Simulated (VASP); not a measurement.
# MgMo (L11 type) (R-3m) in VASP: further runs

Runs on MgMo (L11 type). Level: PBEsol. Tasks: single point.

Program: VASP 6.6.1. These are calculated values, not measurements. Logs are shortened: lines on timing, memory, paths and dates and some standing lists are left out, and cuts for length are marked.

## (1) The cell of the first run

Symmetry: R-3m, No. 166, trigonal system. The conventional cell has a = 2.816 Å, b = 2.816 Å, c = 14.629 Å, α = 90.00°, β = 90.00°, γ = 120.00°. Mg (site symmetry -3m) has 6 Mg at 2.82 Å and 6 Mo at 2.93 Å within 3.7 Å. Within 3.7 Å of Mo (site symmetry -3m) lie 6 Mo at 2.82 Å and 6 Mg at 2.93 Å.

## (2) Single point, PBEsol

The input, INCAR:

```
SYSTEM = MgMo
ALGO = Normal ; EDIFF = 1E-6
ENCUT = 520 ; GGA = PS
ISIF = 2 ; ISMEAR = -1
LASPH = .True. ; LCHARG = .False.
LREAL = .False. ; LWAVE = .False.
NBANDS = 15 ; NELM = 80
PREC = Accurate ; SIGMA = 0.03
```

The input, KPOINTS:

```
k-points
0
Gamma
  4 4 4
  0 0 0
```

The input, POSCAR:

```
MgMo
1.0
    1.4078522622     -0.8128238825      4.8762299416
    0.0000000000      1.6256477651      4.8762299416
   -1.4078522622     -0.8128238825      4.8762299416
Mg Mo
1 1
Direct
    0.0000000000      0.0000000000      0.0000000000
    0.5000000000      0.5000000000      0.5000000000
```

Potentials or basis: VASP PAW PBE potentials, release 64 (Mg, Mo_sv).

Launch:

```
$ cat potpaw_PBE.64/Mg/POTCAR potpaw_PBE.64/Mo_sv/POTCAR > POTCAR
$ mpirun -np 1 vasp_std > vasp.out
```

OUTCAR:

```text
SYSTEM = MgMo
   EDIFF = 1E-6
   ENCUT = 520
   GGA = PS
   ISIF = 2
   ISMEAR = -1
   LASPH = .True.
   LREAL = .False.
   NELM = 80
   PREC = Accurate

 ion  position               nearest neighbor table
   1  0.000  0.000  0.000-   2 2.93   2 2.93   2 2.93   2 2.93   2 2.93   2 2.93
   2  0.500  0.500  0.500-   1 2.93   1 2.93   1 2.93   1 2.93   1 2.93   1 2.93

  LATTYP: Found a trigonal (rhomboedric) cell.
 ALAT       =     5.1400728691
 COS(alpha) =     0.8499604994

  Lattice vectors:

 A1 = (   1.4078522622,  -0.8128238825,   4.8762299416)
 A2 = (   0.0000000000,   1.6256477651,   4.8762299416)
 A3 = (  -1.4078522622,  -0.8128238825,   4.8762299416)

Analysis of symmetry for initial positions (statically):
=====================================================================
 Subroutine PRICEL returns:
 Original cell was already a primitive cell.

 Routine SETGRP: Setting up the symmetry group for a
 trigonal (rhombohedral) supercell.

 Subroutine GETGRP returns: Found 12 space group operations
 (whereof 12 operations were pure point group operations)
 out of a pool of 12 trial point group operations.

The static configuration has the point symmetry D_3d.

Analysis of symmetry for dynamics (positions and initial velocities):
=====================================================================
 Subroutine PRICEL returns:
 Original cell was already a primitive cell.

 Routine SETGRP: Setting up the symmetry group for a
 trigonal (rhombohedral) supercell.

 Subroutine GETGRP returns: Found 12 space group operations
 (whereof 12 operations were pure point group operations)
 out of a pool of 12 trial point group operations.

The dynamic configuration has the point symmetry D_3d.

 Subroutine INISYM returns: Found 12 space group operations
 (whereof 12 operations are pure point group operations),
 and found     1 'primitive' translations

----------------------------------------------------------------------------------------

                                     Primitive cell

  volume of cell :      33.4803

  direct lattice vectors                    reciprocal lattice vectors
     1.407852262 -0.812823883  4.876229942     0.355150901 -0.205046469  0.068358822
     0.000000000  1.625647765  4.876229942     0.000000000  0.410092937  0.068358822
    -1.407852262 -0.812823883  4.876229942    -0.355150901 -0.205046469  0.068358822

  length of vectors
     5.140072869  5.140072869  5.140072869     0.415751303  0.415751303  0.415751303

  position of ions in fractional coordinates (direct lattice)
     0.000000000  0.000000000  0.000000000
     0.500000000  0.500000000  0.500000000

  ion indices of the primitive-cell ions
   primitive index   ion index
[... 75 lines left out ...]
   EMIN   =  10.00;   EMAX   =-10.00  energy-range for DOS
   EFERMI =   0.00;   METHOD = LEGACY
   ISMEAR =    -1;   SIGMA  =   0.03  broadening in eV -4-tet -1-fermi 0-gaus
   EFERMI_NEDOS =   21; number of points for ismear=-14 and -15
   IALGO  =     38    algorithm
   IMIX   =      4    mixing-type and parameters
     AMIX     =   0.40;   BMIX     =  1.00
     AMIX_MAG =   1.60;   BMIX_MAG =  1.00
  volume/ion in A,a.u.               =      16.74       112.97
  Fermi-wavevector in a.u.,A,eV,Ry     =   1.279927  2.418711 22.289240  1.638213
  Thomas-Fermi vector in A             =   2.412384
   LORBIT       =      0    0 simple, 1 ext, 2 COOP (PROOUT), +10 PAW based schemes
   GGA     = PS    functional components
   LHFCALC =     F    Hartree Fock is set to
   AEXX    =    0.0000 exact exchange contribution
   IVDW    =     0    specifies the selected vdW correction
   LEPSILON=     F    determine dielectric tensor
   LRPA    =     F    only Hartree local field effects (RPA)
 non-spin polarized calculation
  energy-cutoff  :      520.00
  volume of cell :       33.48
 maximum number of plane-waves:       912
 NGX is ok and might be reduce to    40

 number of electron      15.9999998 magnetization

 Free energy of the ion-electron system (eV)
  ---------------------------------------------------
  ext. energy  EPLUGINS =         0.00000000
  ---------------------------------------------------
  free energy    TOTEN  =       -12.45404928 eV

  energy without entropy =      -12.44300750  energy(sigma->0) =      -12.44852839

 E-fermi :   7.2299     XC(G=0): -11.3706

 val. band max:        7.1720142410   @ k =   0.5000   0.2500   0.0000
 cond. band min:       7.2643077276   @ k =  -0.2500   0.2500  -0.0000
 fundamental gap:      0.0922934865
 Fermi energy:         7.2298961048

 k-point     1 :       0.0000    0.0000    0.0000
  band No.  band energies     occupation
      1     -53.0722      2.00000
      2     -27.2197      2.00000
      3     -26.5856      2.00000
      4     -26.5856      2.00000
      5       0.0714      2.00000
      6       3.8341      2.00000
      7       6.6610      2.00000
      8       7.2955      0.20193
      9       7.2955      0.20193
     10       9.7273      0.00000
     11       9.7273      0.00000
     12      11.3938      0.00000
     13      21.3918      0.00000
     14      22.4495      0.00000
[... 203 lines left out ...]
      2     -27.2229      2.00000
      3     -26.5857      2.00000
      4     -26.5857      2.00000
      5       1.6119      2.00000
      6       2.1366      2.00000
      7       5.3718      2.00000
      8       7.2994      0.17973
      9       7.2994      0.17973
     10       9.7720      0.00000
     11       9.7720      0.00000
     12      14.1299      0.00000
     13      20.2932      0.00000
     14      21.4605      0.00000
     15      22.2371      0.00000

------------------------ aborting loop because EDIFF is reached ----------------------------------------

  FORCE on cell =-STRESS in cart. coord.  units (eV):
  Direction    XX          YY          ZZ          XY          YZ          ZX
  --------------------------------------------------------------------------------------
  -------------------------------------------------------------------------------------
  Total        0.7467494      0.7467494     -0.4875052     -0.0000000     -0.0000000     -0.0000000
  in kB       35.7352254     35.7352254    -23.3292532     -0.0000000     -0.0000000     -0.0000000
  external PRESSURE =      16.0470658 kB  Pullay stress =       0.0000000 kB

 VOLUME and BASIS-vectors are now :
 -----------------------------------------------------------------------------
  energy-cutoff  :      520.00
  volume of cell :       33.48
      direct lattice vectors                 reciprocal lattice vectors
     1.407852262 -0.812823883  4.876229942     0.355150901 -0.205046469  0.068358822
     0.000000000  1.625647765  4.876229942     0.000000000  0.410092937  0.068358822
    -1.407852262 -0.812823883  4.876229942    -0.355150901 -0.205046469  0.068358822

 POSITION                                       TOTAL-FORCE (eV/Angst)
 -----------------------------------------------------------------------------------
      0.00000      0.00000      0.00000        -0.000000     -0.000000      0.000000
      0.00000      0.00000      7.31434         0.000000      0.000000     -0.000000
 -----------------------------------------------------------------------------------
    total drift:                                0.000000      0.000000      0.000000

  FREE ENERGIE OF THE ION-ELECTRON SYSTEM (eV)
  ---------------------------------------------------
  free  energy   TOTEN  =       -12.4540492842 eV

  energy  without entropy=      -12.4430074952  energy(sigma->0) =      -12.44852839
```

OSZICAR:

```text
N       E                     dE             d eps       ncg     rms          rms(c)
DAV:   1     0.101395746865E+03    0.10140E+03   -0.98582E+03   446   0.988E+02
DAV:   2    -0.117699687976E+02   -0.11317E+03   -0.10803E+03   481   0.279E+02
DAV:   3    -0.131871489586E+02   -0.14172E+01   -0.14098E+01   453   0.315E+01
DAV:   4    -0.131921810024E+02   -0.50320E-02   -0.50315E-02   495   0.219E+00
DAV:   5    -0.131922291996E+02   -0.48197E-04   -0.48197E-04   467   0.193E-01    0.112E+01
DAV:   6    -0.126020472847E+02    0.59018E+00   -0.12158E+00   390   0.105E+01    0.254E+00
DAV:   7    -0.124882396281E+02    0.11381E+00   -0.88991E-02   404   0.230E+00    0.149E+00
DAV:   8    -0.124591412166E+02    0.29098E-01   -0.40955E-02   460   0.179E+00    0.651E-01
DAV:   9    -0.124543028182E+02    0.48384E-02   -0.45817E-03   404   0.684E-01    0.177E-01
DAV:  10    -0.124541664583E+02    0.13636E-03   -0.13683E-04   530   0.100E-01    0.136E-01
DAV:  11    -0.124540499878E+02    0.11647E-03   -0.13548E-04   425   0.119E-01    0.155E-02
DAV:  12    -0.124540492842E+02    0.70357E-06   -0.53189E-06   474   0.195E-02
   1 F= -.12454049E+02 E0= -.12448528E+02  d E =-.110418E-01
```

stdout:

```text
POSCAR found type information on POSCAR MgMo
 POSCAR found :  2 types and       2 ions
 scaLAPACK will be used
 -----------------------------------------------------------------------------
|                                                                             |
|                                                                             |
|     You enforced a specific xc type in the INCAR file but a different       |
|     I HOPE YOU KNOW WHAT YOU ARE DOING!                                     |
|                                                                             |
 -----------------------------------------------------------------------------

 LDA part: xc-table for (Slater+PW92), standard interpolation
 POSCAR, INCAR and KPOINTS ok, starting setup
 FFT: planning ... GRIDC
 FFT: planning ... GRID_SOFT
 FFT: planning ... GRID
 WAVECAR not read
 entering main loop
```

Wall time 9.7 s (1 thread of Intel Xeon 6975P-C (Granite Rapids), shared host); peak memory 0.23 GiB.

What came out:

- Free energy: -12.4540 eV
- Pressure: 1.6 GPa
- Band gap on the k mesh: zero (bands 8 and 9 overlap by 1.28 eV)

Stress tensor (GPa, compression positive):
```
 3.57  0.00  0.00
 0.00  3.57  0.00
 0.00  0.00 -2.33
```

Caveat: the k points lie up to 0.65 Å⁻¹ apart, too coarse for converged energies and pressures of a metal; the PAW data sets were made with another functional, which shifts forces and pressure a little.

## (3) Single point, PBEsol

The input, INCAR:

```
ALGO = Normal
EDIFF = 1E-7
ENCUT = 520
GGA = PS
ISIF = 2
ISMEAR = -4
LASPH = True
LCHARG = False
LREAL = False
LWAVE = False
NBANDS = 15
NELM = 60
PREC = Accurate
SIGMA = 0.1
```

The input, KPOINTS:

```
k-points
0
Gamma
  13 13 13
```

The input, POSCAR:

```
MgMo
1.0
    1.4092649089     -0.8136394745      4.8747169090
    0.0000000000      1.6272789491      4.8747169090
   -1.4092649089     -0.8136394745      4.8747169090
Mg Mo
1 1
Direct
    0.0000000000      0.0000000000      0.0000000000
    0.5000000000      0.5000000000      0.5000000000
```

Potentials or basis: VASP PAW PBE potentials, release 64 (Mg, Mo_sv).

Launch:

```
$ cat potpaw_PBE.64/Mg/POTCAR potpaw_PBE.64/Mo_sv/POTCAR > POTCAR
$ mpirun -np 1 vasp_std > vasp.out
```

Run time: 2 min. Hardware: 1 thread of Intel Xeon 8481C, shared host; peak memory 0.33 GiB.

It converged, with:

- Free energy: -12.4857 eV
- Pressure: 0.2 GPa
- Band gap on the k mesh: zero (bands 8 and 9 overlap by 1.63 eV)

Stress tensor (GPa, compression positive):
```
0.28 0.00 0.00
0.00 0.28 0.00
0.00 0.00 0.18
```

Levels at points of the mesh, in eV from the Fermi level:
```csv
k point,band 5,band 6,band 7,band 8,band 9,band 10,band 11,band 12
"(0.00, 0.00, 0.00)",-7.39,-3.69,-0.82,-0.21,-0.21,2.18,2.18,3.92
```

Caveat: the PAW data sets were made with another functional, which shifts forces and pressure a little; tetrahedron occupations give inexact forces and stress in metals.

## (4) Single point, PBEsol

The input, INCAR:

```
SYSTEM = MgMo
PREC = Accurate
ENCUT = 520
EDIFF = 1E-6
ISMEAR = -1
SIGMA = 0.03
LREAL = .FALSE.
LASPH = .TRUE.
NELM = 100
ALGO = Normal
ISIF = 2
LWAVE = .FALSE.
LCHARG = .TRUE.
GGA = PS
LELF = .TRUE.
LVHAR = .TRUE.
NBANDS = 15
```

The input, KPOINTS:

```
regular mesh
0
G
  10 10 10
  0 0 0
```

The input, POSCAR:

```
MgMo
1.0
    1.4078522622     -0.8128238825      4.8762299416
    0.0000000000      1.6256477651      4.8762299416
   -1.4078522622     -0.8128238825      4.8762299416
Mg Mo
1 1
Direct
    0.0000000000      0.0000000000      0.0000000000
    0.5000000000      0.5000000000      0.5000000000
```

Launch:

```
$ cat potpaw_PBE.64/Mg/POTCAR potpaw_PBE.64/Mo_sv/POTCAR > POTCAR
$ mpirun -np 1 vasp_std > vasp.out
```

It took 2.1 min on 1 thread of Intel Xeon 8481C, shared host; peak memory 0.28 GiB.

It converged, with:

```yaml
Free_energy: -12.5161 eV
Pressure: 0.1 GPa
Band_gap_on_the_k_mesh: zero (bands 8 and 9 overlap by 1.46 eV)
```

Stress tensor (GPa, compression positive):
```
 0.42  0.00  0.00
 0.00  0.42  0.00
 0.00  0.00 -0.59
```

Levels at points of the mesh, in eV from the Fermi level:
```tsv
k point	band 5	band 6	band 7	band 8	band 9	band 10	band 11	band 12
(0.00, 0.00, 0.00)	-7.37	-3.66	-0.79	-0.17	-0.17	2.25	2.25	3.95
(0.50, 0.00, 0.00)	-3.79	-3.20	-1.46	-0.11	1.22	3.89	4.38	4.39
(0.50, 0.50, 0.00)	-3.77	-3.33	-0.67	-0.56	1.28	2.33	4.38	4.94
(0.50, 0.50, 0.50)	-5.81	-5.35	-2.10	-0.17	-0.17	2.30	2.30	6.68
```

Caveat: the PAW data sets were made with another functional, which shifts forces and pressure a little.

## (5) Summary

```tsv
cell	k mesh	smearing	gap on the mesh (eV)	pressure (GPa)
a = 5.140 Å, angles 31.8°, 2 atoms	4 × 4 × 4	fermi-dirac 0.03 eV	none	1.6
a = 5.139 Å, angles 31.8°, 2 atoms	13 × 13 × 13	tetrahedron	none	0.2
a = 5.140 Å, angles 31.8°, 2 atoms	10 × 10 × 10	fermi-dirac 0.03 eV	none	0.1
```

Alike in all rows: task single point; level PBEsol; potentials or basis VASP PAW PBE potentials, release 64 (Mg, Mo_sv); no spin polarisation; cutoff (eV) 520.

Caveats: some runs use coarse meshes; the PAW data sets were made with another functional, which shifts forces and pressure a little; tetrahedron occupations give inexact forces and stress in metals (at least some runs).

Absolute energies hang on the potentials; compare differences alone.

The gap in the log of VASP goes by the Fermi energy; the results here count the filled bands.